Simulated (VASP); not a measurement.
# MgO (Periclase) (Fm-3m) in VASP: single point with PBE

Aim: the single point of MgO (Periclase) with PBE.

Everything below comes from runs of VASP 6.6.1. Logs are shortened: lines on timing, memory, paths and dates and some standing lists are left out, and cuts for length are marked.

## (1) The cell of the first run

Symmetry: Fm-3m, No. 225, cubic system. The conventional cell has a = 4.204 Å, b = 4.204 Å, c = 4.204 Å, α = 90.00°, β = 90.00°, γ = 90.00°. Mg (site symmetry m-3m) has 6 O at 2.10 Å within 2.8 Å. O (site symmetry m-3m) has 6 Mg at 2.10 Å within 2.8 Å.

## (2) Single point, PBE

File INCAR:

```
SYSTEM = MgO
PREC     = Accurate       ! precision mode
ENCUT    = 600            ! plane-wave cutoff, eV
EDIFF    = 1E-6           ! SCF threshold, eV
ISMEAR   = 0              ! smearing method
SIGMA    = 0.01           ! smearing width, eV
LREAL    = .False.        ! projectors in reciprocal space
LASPH    = .True.         ! aspherical terms in the spheres
NELM     = 120            ! most SCF steps
ALGO     = Normal         ! electronic algorithm
ISIF     = 2              ! what is computed and relaxed
LWAVE    = .False.        ! write WAVECAR
LCHARG   = .True.         ! write CHGCAR
GGA      = PE             ! functional
LELF     = .True.         ! ELF
LVHAR    = .True.       
NBANDS   = 11             ! bands
GGA_COMPAT= .False.
```

File KPOINTS:

```
regular mesh
0
Gamma
  10 10 10
  0 0 0
```

File POSCAR:

```
MgO
1.0
    0.0000000000      2.1021680256      2.1021680256
    2.1021680256      0.0000000000      2.1021680256
    2.1021680256      2.1021680256      0.0000000000
Mg O
1 1
Direct
    0.0000000000      0.0000000000      0.0000000000
    0.5000000000      0.5000000000      0.5000000000
```

Potentials or basis: VASP PAW PBE potentials, release 64 (Mg, O).

The run is started by

```console
$ cat potpaw_PBE.64/Mg/POTCAR potpaw_PBE.64/O/POTCAR > POTCAR
$ mpirun -np 1 vasp_std > vasp.out
```

OUTCAR:

```text
SYSTEM = MgO
   PREC = Accurate
   ENCUT = 600
   EDIFF = 1E-6
   ISMEAR = 0
   LREAL = .False.
   LASPH = .True.
   NELM = 120
   ISIF = 2
   GGA = PE

 ion  position               nearest neighbor table
   1  0.000  0.000  0.000-   2 2.10   2 2.10   2 2.10   2 2.10   2 2.10   2 2.10
   2  0.500  0.500  0.500-   1 2.10   1 2.10   1 2.10   1 2.10   1 2.10   1 2.10

  LATTYP: Found a face centered cubic cell.
 ALAT       =     4.2043360512

  Lattice vectors:

 A1 = (   0.0000000000,   2.1021680256,   2.1021680256)
 A2 = (   2.1021680256,   0.0000000000,   2.1021680256)
 A3 = (   2.1021680256,   2.1021680256,   0.0000000000)

Analysis of symmetry for initial positions (statically):
=====================================================================
 Subroutine PRICEL returns:
 Original cell was already a primitive cell.

 Routine SETGRP: Setting up the symmetry group for a
 face centered cubic supercell.

 Subroutine GETGRP returns: Found 48 space group operations
 (whereof 48 operations were pure point group operations)
 out of a pool of 48 trial point group operations.

The static configuration has the point symmetry O_h .

Analysis of symmetry for dynamics (positions and initial velocities):
=====================================================================
 Subroutine PRICEL returns:
 Original cell was already a primitive cell.

 Routine SETGRP: Setting up the symmetry group for a
 face centered cubic supercell.

 Subroutine GETGRP returns: Found 48 space group operations
 (whereof 48 operations were pure point group operations)
 out of a pool of 48 trial point group operations.

The dynamic configuration has the point symmetry O_h .

 Subroutine INISYM returns: Found 48 space group operations
 (whereof 48 operations are pure point group operations),
 and found     1 'primitive' translations

----------------------------------------------------------------------------------------

                                     Primitive cell

  volume of cell :      18.5794

  direct lattice vectors                    reciprocal lattice vectors
     0.000000000  2.102168026  2.102168026    -0.237849684  0.237849684  0.237849684
     2.102168026  0.000000000  2.102168026     0.237849684 -0.237849684  0.237849684
     2.102168026  2.102168026  0.000000000     0.237849684  0.237849684 -0.237849684

  length of vectors
     2.972914532  2.972914532  2.972914532     0.411967737  0.411967737  0.411967737

  position of ions in fractional coordinates (direct lattice)
     0.000000000  0.000000000  0.000000000
     0.500000000  0.500000000  0.500000000

  ion indices of the primitive-cell ions
   primitive index   ion index
                 1           1
                 2           2

----------------------------------------------------------------------------------------

 KPOINTS: regular mesh

Automatic generation of k-mesh.
 Grid dimensions read from file:
 generate k-points for:   10   10   10

 Generating k-lattice:

  Cartesian coordinates                     Fractional coordinates (reciprocal lattice)
    -0.023784968  0.023784968  0.023784968     0.100000000  0.000000000  0.000000000
     0.023784968 -0.023784968  0.023784968     0.000000000  0.100000000  0.000000000
     0.023784968  0.023784968 -0.023784968     0.000000000  0.000000000  0.100000000

  Length of vectors
     0.041196774  0.041196774  0.041196774

  Shift w.r.t. Gamma in fractional coordinates (k-lattice)
     0.000000000  0.000000000  0.000000000

 Subroutine IBZKPT returns following result:
 ===========================================

 Found     47 irreducible k-points:

 Following reciprocal coordinates:
            Coordinates               Weight
  0.000000  0.000000  0.000000      1.000000
  0.100000  0.000000  0.000000      8.000000
  0.200000  0.000000  0.000000      8.000000
  0.300000  0.000000  0.000000      8.000000
  0.400000  0.000000  0.000000      8.000000
  0.500000  0.000000  0.000000      4.000000
[... 16 lines left out ...]
  0.300000  0.300000  0.000000      6.000000
  0.400000  0.300000  0.000000     24.000000
 [... further k-points ...]
   k-points           NKPTS =     47   k-points in BZ     NKDIM =     47   number of bands    NBANDS=     11
   number of dos      NEDOS =    301   number of ions     NIONS =      2
   total plane-waves  NPLWV =  13824
   dimension x,y,z NGX =    24 NGY =   24 NGZ =   24
   dimension x,y,z NGXF=    48 NGYF=   48 NGZF=   48
   ions per type =               1   1
   NGX,Y,Z   is equivalent  to a cutoff of  13.42, 13.42, 13.42 a.u.
   NGXF,Y,Z  is equivalent  to a cutoff of  26.84, 26.84, 26.84 a.u.
 SYSTEM =  MgO
   PREC   = accura    normal or accurate (medium, high low for compatibility)
   ISTART =      0    job   : 0-new  1-cont  2-samecut
   ICHARG =      2    charge: 1-file 2-atom 10-const
   ISPIN  =      1    spin polarized calculation?
   LNONCOLLINEAR =      F non collinear calculations
   LSORBIT =      F    spin-orbit coupling
   LASPH  =      T    aspherical Exc in radial PAW
   ENCUT  =  600.0 eV  44.10 Ry    6.64 a.u.   5.94  5.94  5.94*2*pi/ulx,y,z
   NELM   =    120;   NELMIN=  2; NELMDL= -5     # of ELM steps
   EDIFF  = 0.1E-05   stopping-criterion for ELM
   LREAL  =      F    real-space projection
   EDIFFG = 0.1E-04   stopping-criterion for IOM
   NSW    =      0    number of steps for IOM
   IBRION =     -1    ionic relax: 0-MD 1-quasi-New 2-CG
   NFREE  =      0    steps in history (QN), initial steepest desc. (CG)
   ISIF   =      2    stress and relaxation
   ISYM   =      2    0-nonsym 1-usesym 2-fastsym
   POTIM  = 0.5000    time-step for ionic-motion
   TEBEG  =    0.0;   TEEND  =   0.0 temperature during run
   PSTRESS=    0.0 pullay stress
   NELECT =       8.0000    total number of electrons
   NUPDOWN=      -1.0000    fix difference up-down
   EMIN   =  10.00;   EMAX   =-10.00  energy-range for DOS
   EFERMI =   0.00;   METHOD = LEGACY
   ISMEAR =     0;   SIGMA  =   0.01  broadening in eV -4-tet -1-fermi 0-gaus
   EFERMI_NEDOS =   21; number of points for ismear=-14 and -15
   IALGO  =     38    algorithm
   IMIX   =      4    mixing-type and parameters
     AMIX     =   0.40;   BMIX     =  1.00
     AMIX_MAG =   1.60;   BMIX_MAG =  1.00
  volume/ion in A,a.u.               =       9.29        62.69
  Fermi-wavevector in a.u.,A,eV,Ry     =   1.236215  2.336108 20.792804  1.528228
  Thomas-Fermi vector in A             =   2.370833
   LORBIT       =      0    0 simple, 1 ext, 2 COOP (PROOUT), +10 PAW based schemes
   GGA     = PE    functional components
   LHFCALC =     F    Hartree Fock is set to
   AEXX    =    0.0000 exact exchange contribution
   IVDW    =     0    specifies the selected vdW correction
   LEPSILON=     F    determine dielectric tensor
   LRPA    =     F    only Hartree local field effects (RPA)
 non-spin polarized calculation
 Gauss-broadening in eV      SIGMA  =   0.01
  energy-cutoff  :      600.00
  volume of cell :       18.58
 maximum number of plane-waves:       636
   NGX = 11   NGY = 11   NGZ = 11

 number of electron       8.0000004 magnetization

 Free energy of the ion-electron system (eV)
  ---------------------------------------------------
  ext. energy  EPLUGINS =         0.00000000
  ---------------------------------------------------
  free energy    TOTEN  =       -11.90598869 eV

  energy without entropy =      -11.90598869  energy(sigma->0) =      -11.90598869

 E-fermi :   3.3593     XC(G=0): -11.1044

 val. band max:        3.2264300501   @ k =   0.0000   0.0000   0.0000
 cond. band min:       8.0079896682   @ k =   0.0000   0.0000   0.0000
 fundamental gap:      4.7815596182
 Fermi energy:         3.3593256090

 k-point     1 :       0.0000    0.0000    0.0000
  band No.  band energies     occupation
      1     -14.0644      2.00000
      2       3.2264      2.00000
      3       3.2264      2.00000
      4       3.2264      2.00000
      5       8.0080      0.00000
      6      19.0600      0.00000
      7      19.0600      0.00000
      8      19.0600      0.00000
      9      22.9900      0.00000
     10      24.7719      0.00000
     11      24.7719      0.00000

 k-point     2 :       0.1000    0.0000    0.0000
  band No.  band energies     occupation
      1     -13.9578      2.00000
      2       2.5737      2.00000
      3       3.1582      2.00000
      4       3.1582      2.00000
      5       8.6359      0.00000
      6      17.8086      0.00000
      7      19.3020      0.00000
      8      19.3020      0.00000
      9      24.0518      0.00000
     10      24.0518      0.00000
     11      24.6575      0.00000

 k-point     3 :       0.2000    0.0000    0.0000
  band No.  band energies     occupation
      1     -13.6645      2.00000
      2       1.2477      2.00000
      3       2.9856      2.00000
      4       2.9856      2.00000
      5       9.8316      0.00000
      6      16.2974      0.00000
      7      19.7930      0.00000
      8      19.7930      0.00000
      9      23.3619      0.00000
     10      23.3619      0.00000
     11      25.5816      0.00000

 k-point     4 :       0.3000    0.0000    0.0000
  band No.  band energies     occupation
      1     -13.2682      2.00000
      2      -0.0814      2.00000
      3       2.7825      2.00000
      4       2.7825      2.00000
      5      10.7633      0.00000
      6      15.6200      0.00000
      7      19.9186      0.00000
      8      19.9186      0.00000
      9      23.8061      0.00000
     10      23.8061      0.00000
     11      24.9675      0.00000

 k-point     5 :       0.4000    0.0000    0.0000
  band No.  band energies     occupation
      1     -12.9129      2.00000
      2      -1.0536      2.00000
      3       2.6257      2.00000
      4       2.6257      2.00000
      5      11.1129      0.00000
      6      15.7224      0.00000
      7      19.7082      0.00000
      8      19.7082      0.00000
      9      24.4056      0.00000
     10      25.0641      0.00000
     11      25.0641      0.00000
[... 211 lines left out ...]
 k-point    21 :      -0.3000    0.2000    0.0000
  band No.  band energies     occupation
      1     -12.8340      2.00000
      2      -0.4607      2.00000
      3       1.4094      2.00000
      4       2.5679      2.00000
      5      12.5439      0.00000
      6      15.1996      0.00000
      7      17.4819      0.00000
      8      20.6275      0.00000
      9      23.5533      0.00000
     10      24.3823      0.00000
     11      28.3980      0.00000

 k-point    22 :      -0.2000    0.2000    0.0000
  band No.  band energies     occupation
      1     -13.1506      2.00000
      2       0.1169      2.00000
      3       1.8824      2.00000
      4       2.7786      2.00000
      5      11.7264      0.00000
      6      15.1643      0.00000
      7      18.4018      0.00000
      8      21.0895      0.00000
      9      21.7475      0.00000
     10      24.6573      0.00000
     11      28.1619      0.00000

 k-point    23 :       0.3000    0.3000    0.0000
  band No.  band energies     occupation
      1     -13.0644      2.00000
      2       0.0613      2.00000
      3       2.2840      2.00000
      4       2.2840      2.00000
      5      12.1381      0.00000
      6      13.6734      0.00000
      7      17.7190      0.00000
      8      21.2314      0.00000
      9      21.2314      0.00000
     10      27.4354      0.00000
     11      30.7195      0.00000

 k-point    24 :       0.4000    0.3000    0.0000
  band No.  band energies     occupation
      1     -12.8145      2.00000
      2      -0.3663      2.00000
      3       1.9158      2.00000
      4       2.1359      2.00000
      5      12.8526      0.00000
      6      13.4281      0.00000
      7      16.8889      0.00000
      8      21.4786      0.00000
      9      21.6858      0.00000
     10      28.1835      0.00000
     11      30.3156      0.00000

 [... further k-points ...]

------------------------ aborting loop because EDIFF is reached ----------------------------------------

  FORCE on cell =-STRESS in cart. coord.  units (eV):
  Direction    XX          YY          ZZ          XY          YZ          ZX
  --------------------------------------------------------------------------------------
  -------------------------------------------------------------------------------------
  Total        0.5370561      0.5370561      0.5370561      0.0000000      0.0000000      0.0000000
  in kB       46.3124737     46.3124737     46.3124737      0.0000000      0.0000000      0.0000000
  external PRESSURE =      46.3124737 kB  Pullay stress =       0.0000000 kB

 VOLUME and BASIS-vectors are now :
 -----------------------------------------------------------------------------
  energy-cutoff  :      600.00
  volume of cell :       18.58
      direct lattice vectors                 reciprocal lattice vectors
     0.000000000  2.102168026  2.102168026    -0.237849684  0.237849684  0.237849684
     2.102168026  0.000000000  2.102168026     0.237849684 -0.237849684  0.237849684
     2.102168026  2.102168026  0.000000000     0.237849684  0.237849684 -0.237849684

 POSITION                                       TOTAL-FORCE (eV/Angst)
 -----------------------------------------------------------------------------------
      0.00000      0.00000      0.00000        -0.000000     -0.000000     -0.000000
      2.10217      2.10217      2.10217         0.000000      0.000000      0.000000
 -----------------------------------------------------------------------------------
    total drift:                               -0.000000     -0.000000      0.000000

  FREE ENERGIE OF THE ION-ELECTRON SYSTEM (eV)
  ---------------------------------------------------
  free  energy   TOTEN  =       -11.9059886913 eV

  energy  without entropy=      -11.9059886913  energy(sigma->0) =      -11.90598869
```

It took 25 s on 1 thread of Intel Xeon 8259CL, shared host; peak memory 0.14 GiB.

Results:

- Free energy: -11.9060 eV
- Pressure: 4.6 GPa
- Band gap on the k mesh: 4.78 eV, direct

As with any semilocal functional, this PBE gap is likely too small.
